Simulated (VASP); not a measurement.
## Ca: relaxation of cell and atoms with PBEsol

Ca:

```
Ca
1.0
    -2.19176    2.19176    2.19176
     2.19176   -2.19176    2.19176
     2.19176    2.19176   -2.19176
Ca
1
Direct
  0.00000 0.00000 0.00000
```

This isn't the form of Ca at room conditions, which is fcc.

```yaml
Program: VASP 6.6.1
Task: relaxation of cell and atoms
Functional: PBEsol
Potentials_or_basis: VASP PAW PBE potentials, release 64 (Ca_sv)
Cutoff: 600 eV
k_mesh: 8 × 8 × 8
Occupations: fermi-dirac, width 0.02 eV
Spin: no spin polarisation
Dipole_correction: no
Further_INCAR_settings: ALGO = Normal; EDIFF = 1e-06; IBRION = 2; EDIFFG = -0.005; NSW = 80; ISIF = 3
```

```json
{
 "Relaxed volume": "40.29 Å³/atom",
 "Relaxed cell": "a = 3.740 Å, b = 3.740 Å, c = 3.740 Å, α = 109.47°, β = 109.47°, γ = 109.47°",
 "Space group after relaxing (to 0.1 Å)": "Im-3m (No. 229)",
 "Energy gained by relaxing": "3.6 meV/atom",
 "Ionic steps": "4",
 "Pressure after relaxing": "0.0 GPa",
 "Band gap on the k mesh": "zero (bands 5 and 6 overlap by 0.37 eV)"
}
```

The path:
| step | energy change (eV) | largest force (eV/Å) | pressure (GPa) | volume (Å³) |
| --- | --- | --- | --- | --- |
| 1 | 0.0000 | 0.0000 | -0.64 | 42.12 |
| 2 | -0.0029 | 0.0000 | -0.28 | 41.10 |
| 3 | -0.0036 | 0.0000 | 0.06 | 40.11 |
| 4 | -0.0036 | 0.0000 | 0.00 | 40.29 |

Final structure:
```
CELL_PARAMETERS angstrom
-2.15956 2.15956 2.15956
2.15956 -2.15956 2.15956
2.15956 2.15956 -2.15956
ATOMIC_POSITIONS crystal
Ca 0.00000 0.00000 0.00000
```

Levels at points of the mesh, in eV from the Fermi level:
```csv
k point,band 3,band 4,band 5,band 6,band 7,band 8
"(0.00, 0.00, 0.00)",-22.73,-22.73,-4.15,2.36,2.36,2.36
"(0.50, 0.00, 0.00)",-22.79,-22.73,-0.94,0.03,1.35,3.39
"(0.50, 0.50, 0.50)",-22.85,-22.85,0.00,0.00,4.11,4.11
```

Wall time 26 s on 1 thread of Intel(R) Xeon(R) Platinum 8488C (Sapphire Rapids), with other jobs on the host, peak memory 0.18 GiB.

Caveat: the PAW data sets were made with another functional, which shifts forces and pressure a little.
